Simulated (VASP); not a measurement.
Here is a VASP 6.6.1 calculation.

The input INCAR:

```
ALGO = Normal ; EDIFF = 1E-8
ENCUT = 600 ; GGA = CA
IBRION = 6 ; ISIF = 3
ISMEAR = 0 ; LASPH = True
LCHARG = False ; LREAL = False
LWAVE = False ; NBANDS = 11
NELM = 80 ; NFREE = 2
NSW = 1 ; POTIM = 0.015
PREC = Accurate ; SIGMA = 0.01
```

The input KPOINTS:

```
k-points
0
Gamma
  10 10 10
```

Contents of POSCAR:

```
BP
1.0
    0.0000000000      2.1476551804      2.1476551804
    2.1476551804      0.0000000000      2.1476551804
    2.1476551804      2.1476551804      0.0000000000
B P
1 1
Direct
    0.0000000000      0.0000000000      0.0000000000
    0.7500000000      0.7500000000      0.7500000000
```

Potentials or basis: VASP PAW LDA potentials, release 64 (B, P).

The run is started by

```bash
$ cat potpaw_LDA.64/B/POTCAR potpaw_LDA.64/P/POTCAR > POTCAR
$ mpirun -np 1 vasp_std > vasp.out
```

**Question.** Predict the elastic constants C11, C12, C44.

**Answer.** 479, 179, 239 GPa.

**Question.** Estimate the Voigt bulk modulus.

**Answer.** 279 GPa.

**Question.** What does it give for the highest phonon frequency at Γ, LO-TO splitting left out?

**Answer.** 934 cm⁻¹.

Elastic tensor in Voigt notation (GPa, in the Cartesian axes of the cell as first typed):
```
479 179 179   0   0   0
179 479 179   0   0   0
179 179 479   0   0   0
  0   0   0 239   0   0
  0   0   0   0 239   0
  0   0   0   0   0 239
```

Note on the elastic constants: the cell is under a pressure of 29.8 GPa, the mean of the first three numbers on the first "in kB" line of OUTCAR. By convention, VASP's IBRION = 6 tables give the curvature of the energy in logarithmic strain, while the moduli and stability follow from the slopes of stress against strain. In a stressed cell the two differ by the pressure in the nine constants of the upper-left block (C11, C12, …, C33). So 29.8 GPa was added to those nine, and the others, such as C44, are unchanged. That makes C11 479 GPa in place of 449, and the Voigt bulk modulus 279 GPa in place of 249.

Caveat: the cell is under stress, which shifts elastic constants.

The LDA elastic-constant run behind this (2 atoms in its input) needed 7.8 min of wall time on one MPI rank of Intel Xeon 8259CL. The host was shared with other jobs, which can slow a run.
